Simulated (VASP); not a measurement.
# TiSe (Pm-3m) in VASP: relaxation of cell and atoms with PBE

Aim: the relaxation of cell and atoms of TiSe with PBE.

Program: VASP 6.6.1. These are calculated values, not measurements. Logs are shortened: lines on timing, memory, paths and dates and some standing lists are left out, and cuts for length are marked.

### 1 The cell of the first run

The structure is cubic, space group Pm-3m (No. 221). The conventional cell has a = 3.298 Å, b = 3.298 Å, c = 3.298 Å, α = 90.00°, β = 90.00°, γ = 90.00°. Ti (site symmetry m-3m) has 8 Se at 2.86 Å and 6 Ti at 3.30 Å within 3.8 Å. Se (site symmetry m-3m) has 8 Ti at 2.86 Å and 6 Se at 3.30 Å within 3.8 Å.

The cell was generated, and may not be a known phase.

### 2 Relaxation of cell and atoms, PBE, collinear spin

Contents of INCAR:

```
ALGO = Normal
EDIFF = 1E-7
EDIFFG = -0.04
ENCUT = 500
GGA = PE
GGA_COMPAT = False
IBRION = 2
ISIF = 3
ISMEAR = 0
ISPIN = 2
LASPH = True
LCHARG = False
LMAXMIX = 4
LORBIT = 11
LREAL = False
LWAVE = False
MAGMOM = 1 0
NELM = 200
NELMIN = 4
NSW = 90
PREC = Accurate
SIGMA = 0.1
```

Contents of KPOINTS:

```
k-points
0
Gamma
  6 6 6
```

Contents of POSCAR:

```
TiSe
1.0
    3.2981222300      0.0000000000      0.0000000000
    0.0000000000      3.2981222300      0.0000000000
    0.0000000000      0.0000000000      3.2981222300
Ti Se
1 1
Direct
    0.0000000000      0.0000000000      0.0000000000
    0.5000000000      0.5000000000      0.5000000000
```

Potentials or basis: VASP PAW PBE potentials, release 64 (Ti_sv, Se).

Launch:

```console
cat potpaw_PBE.64/Ti_sv/POTCAR potpaw_PBE.64/Se/POTCAR > POTCAR
mpirun -np 1 vasp_std > vasp.out
```

OUTCAR:

```text
EDIFF = 1E-7
   EDIFFG = -0.04
   ENCUT = 500
   GGA = PE
   IBRION = 2
   ISIF = 3
   ISMEAR = 0
   ISPIN = 2
   LASPH = True
   LORBIT = 11
   LREAL = False
   NELM = 200
   NELMIN = 4
   NSW = 90
   PREC = Accurate

 ion  position               nearest neighbor table
   1  0.000  0.000  0.000-   2 2.86   2 2.86   2 2.86   2 2.86   2 2.86   2 2.86   2 2.86   2 2.86

   2  0.500  0.500  0.500-   1 2.86   1 2.86   1 2.86   1 2.86   1 2.86   1 2.86   1 2.86   1 2.86

  LATTYP: Found a simple cubic cell.
 ALAT       =     3.2981222300

  Lattice vectors:

 A1 = (   3.2981222300,   0.0000000000,   0.0000000000)
 A2 = (   0.0000000000,   3.2981222300,   0.0000000000)
 A3 = (   0.0000000000,   0.0000000000,   3.2981222300)

Analysis of symmetry for initial positions (statically):
=====================================================================
 Subroutine PRICEL returns:
 Original cell was already a primitive cell.

 Routine SETGRP: Setting up the symmetry group for a
 simple cubic supercell.

 Subroutine GETGRP returns: Found 48 space group operations
 (whereof 48 operations were pure point group operations)
 out of a pool of 48 trial point group operations.

The static configuration has the point symmetry O_h .

Analysis of symmetry for dynamics (positions and initial velocities):
=====================================================================
 Subroutine PRICEL returns:
 Original cell was already a primitive cell.

 Routine SETGRP: Setting up the symmetry group for a
 simple cubic supercell.

 Subroutine GETGRP returns: Found 48 space group operations
 (whereof 48 operations were pure point group operations)
 out of a pool of 48 trial point group operations.

The dynamic configuration has the point symmetry O_h .

Analysis of structural, dynamic, and magnetic symmetry:
=====================================================================
 Subroutine PRICEL returns:
 Original cell was already a primitive cell.

 Routine SETGRP: Setting up the symmetry group for a
 simple cubic supercell.

 Subroutine GETGRP returns: Found 48 space group operations
 (whereof 48 operations were pure point group operations)
 out of a pool of 48 trial point group operations.

The overall configuration has the point symmetry O_h .

 Subroutine INISYM returns: Found 48 space group operations
 (whereof 48 operations are pure point group operations),
 and found     1 'primitive' translations

----------------------------------------------------------------------------------------

                                     Primitive cell

  volume of cell :      35.8757

  direct lattice vectors                    reciprocal lattice vectors
     3.298122230  0.000000000  0.000000000     0.303202832  0.000000000  0.000000000
     0.000000000  3.298122230  0.000000000     0.000000000  0.303202832  0.000000000
     0.000000000  0.000000000  3.298122230     0.000000000  0.000000000  0.303202832

  length of vectors
     3.298122230  3.298122230  3.298122230     0.303202832  0.303202832  0.303202832

  position of ions in fractional coordinates (direct lattice)
     0.000000000  0.000000000  0.000000000
     0.500000000  0.500000000  0.500000000

  ion indices of the primitive-cell ions
   primitive index   ion index
                 1           1
                 2           2

----------------------------------------------------------------------------------------

 KPOINTS: k-points

Automatic generation of k-mesh.
 Grid dimensions read from file:
 generate k-points for:    6    6    6

 Generating k-lattice:

  Cartesian coordinates                     Fractional coordinates (reciprocal lattice)
     0.050533805  0.000000000  0.000000000     0.166666667  0.000000000  0.000000000
     0.000000000  0.050533805  0.000000000     0.000000000  0.166666667  0.000000000
     0.000000000  0.000000000  0.050533805     0.000000000  0.000000000  0.166666667

  Length of vectors
     0.050533805  0.050533805  0.050533805

  Shift w.r.t. Gamma in fractional coordinates (k-lattice)
     0.000000000  0.000000000  0.000000000

 Subroutine IBZKPT returns following result:
 ===========================================

 Found     20 irreducible k-points:

 Following reciprocal coordinates:
            Coordinates               Weight
  0.000000  0.000000  0.000000      1.000000
  0.166667  0.000000  0.000000      6.000000
  0.333333  0.000000  0.000000      6.000000
  0.500000  0.000000  0.000000      3.000000
  0.166667  0.166667  0.000000     12.000000
  0.333333  0.166667  0.000000     24.000000
[... 12 lines left out ...]
  0.500000  0.500000  0.333333      6.000000
  0.500000  0.500000  0.500000      1.000000
   k-points           NKPTS =     20   k-points in BZ     NKDIM =     20   number of bands    NBANDS=     14
   number of dos      NEDOS =    301   number of ions     NIONS =      2
   total plane-waves  NPLWV =  13824
   dimension x,y,z NGX =    24 NGY =   24 NGZ =   24
   dimension x,y,z NGXF=    48 NGYF=   48 NGZF=   48
   ions per type =               1   1
   NGX,Y,Z   is equivalent  to a cutoff of  12.10, 12.10, 12.10 a.u.
   NGXF,Y,Z  is equivalent  to a cutoff of  24.19, 24.19, 24.19 a.u.
 SYSTEM =  unknown system
   PREC   = accura    normal or accurate (medium, high low for compatibility)
   ISTART =      0    job   : 0-new  1-cont  2-samecut
   ICHARG =      2    charge: 1-file 2-atom 10-const
   ISPIN  =      2    spin polarized calculation?
   LNONCOLLINEAR =      F non collinear calculations
   LSORBIT =      F    spin-orbit coupling
   LASPH  =      T    aspherical Exc in radial PAW
   ENCUT  =  500.0 eV  36.75 Ry    6.06 a.u.   6.01  6.01  6.01*2*pi/ulx,y,z
   NELM   =    200;   NELMIN=  4; NELMDL= -5     # of ELM steps
   EDIFF  = 0.1E-06   stopping-criterion for ELM
   LREAL  =      F    real-space projection
   EDIFFG = -.4E-01   stopping-criterion for IOM
   NSW    =     90    number of steps for IOM
   IBRION =      2    ionic relax: 0-MD 1-quasi-New 2-CG
   NFREE  =      1    steps in history (QN), initial steepest desc. (CG)
   ISIF   =      3    stress and relaxation
   ISYM   =      2    0-nonsym 1-usesym 2-fastsym
   POTIM  = 0.5000    time-step for ionic-motion
   TEBEG  =    0.0;   TEEND  =   0.0 temperature during run
   PSTRESS=    0.0 pullay stress
   NELECT =      18.0000    total number of electrons
   NUPDOWN=      -1.0000    fix difference up-down
   EMIN   =  10.00;   EMAX   =-10.00  energy-range for DOS
   EFERMI =   0.00;   METHOD = LEGACY
   ISMEAR =     0;   SIGMA  =   0.10  broadening in eV -4-tet -1-fermi 0-gaus
   EFERMI_NEDOS =   21; number of points for ismear=-14 and -15
   IALGO  =     38    algorithm
   IMIX   =      4    mixing-type and parameters
     AMIX     =   0.40;   BMIX     =  1.00
     AMIX_MAG =   1.60;   BMIX_MAG =  1.00
  volume/ion in A,a.u.               =      17.94       121.05
  Fermi-wavevector in a.u.,A,eV,Ry     =   1.300865  2.458279 23.024458  1.692250
  Thomas-Fermi vector in A             =   2.432036
   LORBIT       =     11    0 simple, 1 ext, 2 COOP (PROOUT), +10 PAW based schemes
   GGA     = PE    functional components
   LHFCALC =     F    Hartree Fock is set to
   AEXX    =    0.0000 exact exchange contribution
   IVDW    =     0    specifies the selected vdW correction
   LEPSILON=     F    determine dielectric tensor
   LRPA    =     F    only Hartree local field effects (RPA)
 conjugate gradient relaxation of ions
 spin polarized calculation
 Gauss-broadening in eV      SIGMA  =   0.10
  energy-cutoff  :      500.00
  volume of cell :       35.88
 maximum number of plane-waves:       931
   NGX = 13   NGY = 13   NGZ = 13

--------------------------------------- Ionic step        1  -------------------------------------------

 number of electron      18.0000016 magnetization      -0.0026832

 number of electron      18.0000016 magnetization       0.0000192

 Free energy of the ion-electron system (eV)
  ---------------------------------------------------
  ext. energy  EPLUGINS =         0.00000000
  ---------------------------------------------------
  free energy    TOTEN  =       -12.93802618 eV

  energy without entropy =      -12.92989752  energy(sigma->0) =      -12.93396185

------------------------ aborting loop because EDIFF is reached ----------------------------------------

  FORCE on cell =-STRESS in cart. coord.  units (eV):
  Direction    XX          YY          ZZ          XY          YZ          ZX
  --------------------------------------------------------------------------------------
  -------------------------------------------------------------------------------------
  Total       -1.8362819     -1.8362819     -1.8362819      0.0000000      0.0000000     -0.0000000
  in kB      -82.0067669    -82.0067669    -82.0067669      0.0000000      0.0000000     -0.0000000
  external PRESSURE =     -82.0067669 kB  Pullay stress =       0.0000000 kB
[... 23 lines left out ...]
--------------------------------------- Ionic step        2  -------------------------------------------

 number of electron      17.9999991 magnetization       0.0000006

 number of electron      17.9999991 magnetization      -0.0000002

 E-fermi :  10.0182     XC(G=0): -11.8693

 val. band max:        9.9702927378   @ k =   0.5000   0.3333   0.3333
 cond. band min:      10.0538488093   @ k =   0.5000   0.5000   0.0000
 fundamental gap:      0.0835560715
 Fermi energy:        10.0181647063

 spin component 1

 k-point     1 :       0.0000    0.0000    0.0000
  band No.  band energies     occupation
      1     -47.5018      1.00000
      2     -23.7088      1.00000
      3     -23.7088      1.00000
      4     -23.7088      1.00000
      5      -6.4279      1.00000
      6       7.8335      1.00000
      7       7.8335      1.00000
      8       8.1457      1.00000
      9       8.1457      1.00000
     10       8.1457      1.00000
     11      11.2050      0.00000
     12      11.2050      0.00000
     13      11.2050      0.00000
     14      13.3243      0.00000
[... 699 lines left out ...]
--------------------------------------- Ionic step        3  -------------------------------------------

 number of electron      17.9999993 magnetization      -0.0000009

 number of electron      17.9999993 magnetization       0.0000005

 Free energy of the ion-electron system (eV)
  ---------------------------------------------------
  ext. energy  EPLUGINS =         0.00000000
  ---------------------------------------------------
  free energy    TOTEN  =       -13.01893604 eV

  energy without entropy =      -13.01254937  energy(sigma->0) =      -13.01574270

 E-fermi :   9.3842     XC(G=0): -11.6154

 val. band max:        9.3424066789   @ k =   0.5000   0.3333   0.3333
 cond. band min:       9.4291581568   @ k =   0.5000   0.5000   0.0000
 fundamental gap:      0.0867514779
 Fermi energy:         9.3842412337

 spin component 1

 k-point     1 :       0.0000    0.0000    0.0000
  band No.  band energies     occupation
      1     -48.2285      1.00000
      2     -24.4372      1.00000
      3     -24.4372      1.00000
      4     -24.4372      1.00000
      5      -6.7143      1.00000
      6       7.3633      1.00000
      7       7.3633      1.00000
      8       7.4946      1.00000
      9       7.4946      1.00000
     10       7.4946      1.00000
     11      10.4816      0.00000
     12      10.4816      0.00000
     13      10.4816      0.00000
     14      12.1350      0.00000
[... 693 lines left out ...]
  FREE ENERGIE OF THE ION-ELECTRON SYSTEM (eV)
  ---------------------------------------------------
  free  energy   TOTEN  =       -13.0189360376 eV

  energy  without entropy=      -13.0125493707  energy(sigma->0) =      -13.01574270

 reached required accuracy - stopping structural energy minimisation

 total charge

# of ion       s       p       d       tot
------------------------------------------
    1        2.146   6.077   1.970  10.193
    2        1.451   2.395   0.069   3.916
--------------------------------------------------
tot          3.598   8.472   2.039  14.109

 magnetization (x)

# of ion       s       p       d       tot
------------------------------------------
    1       -0.000  -0.000  -0.000  -0.000
    2       -0.000   0.000  -0.000  -0.000
--------------------------------------------------
tot         -0.000   0.000  -0.000  -0.000
```

Wall time 45 s (1 thread of Intel Xeon (Emerald Rapids), shared host); peak memory 0.16 GiB.

Results:

```yaml
Free_energy: -13.0189 eV
Relaxed_volume: 16.48 Å³/atom
Relaxed_cell: a = 3.206 Å, b = 3.206 Å, c = 3.206 Å, α = 90.00°, β = 90.00°, γ = 90.00°
Space_group_after_relaxing_to_0.1_Å: Pm-3m (No. 221)
Energy_gained_by_relaxing: 40.5 meV/atom
Ionic_steps: 3
Pressure_after_relaxing: 0.0 GPa
Band_gap_on_the_k_mesh: zero (filled and empty bands overlap)
Net_moment: 0.00 μB per cell
Valence_electrons_inside_the_program's_atomic_spheres: Ti 10.19; Se 3.92
```

Step by step:
| step | energy change (eV) | largest force (eV/Å) | pressure (GPa) | volume (Å³) |
| --- | --- | --- | --- | --- |
| 1 | 0.0000 | 0.0000 | -8.20 | 35.88 |
| 2 | -0.0485 | 0.0000 | 6.65 | 31.32 |
| 3 | -0.0809 | 0.0000 | -0.03 | 32.96 |

Final structure:
```cif
data_structure
_symmetry_space_group_name_H-M 'P 1'
_symmetry_Int_Tables_number 1
_cell_length_a 3.2063
_cell_length_b 3.2063
_cell_length_c 3.2063
_cell_angle_alpha 90.000
_cell_angle_beta 90.000
_cell_angle_gamma 90.000
_cell_volume 32.96
loop_
_atom_site_label
_atom_site_type_symbol
_atom_site_fract_x
_atom_site_fract_y
_atom_site_fract_z
_atom_site_occupancy
Ti1 Ti 0.00000 0.00000 0.00000 1
Se1 Se 0.50000 0.50000 0.50000 1
```

Levels at points of the mesh, in eV from the Fermi level:
Spin up:
```tsv
k point	band 7	band 8	band 9	band 10	band 11	band 12
(0.00, 0.00, 0.00)	-2.02	-1.89	-1.89	-1.89	1.10	1.10
(0.50, 0.00, 0.00)	-2.73	-2.73	-1.19	1.28	1.80	3.35
(0.50, 0.50, 0.00)	-6.18	-2.07	-0.26	0.04	0.04	0.73
(0.50, 0.50, 0.50)	-6.44	-6.44	2.02	2.02	2.18	2.18
```
Spin down:
| k point | band 7 | band 8 | band 9 | band 10 | band 11 | band 12 |
| --- | --- | --- | --- | --- | --- | --- |
| (0.00, 0.00, 0.00) | -2.02 | -1.89 | -1.89 | -1.89 | 1.10 | 1.10 |
| (0.50, 0.00, 0.00) | -2.73 | -2.73 | -1.19 | 1.28 | 1.80 | 3.35 |
| (0.50, 0.50, 0.00) | -6.18 | -2.07 | -0.26 | 0.04 | 0.04 | 0.73 |
| (0.50, 0.50, 0.50) | -6.44 | -6.44 | 2.02 | 2.02 | 2.18 | 2.18 |

The gap in the log of VASP goes by the Fermi energy; the results here count the filled bands.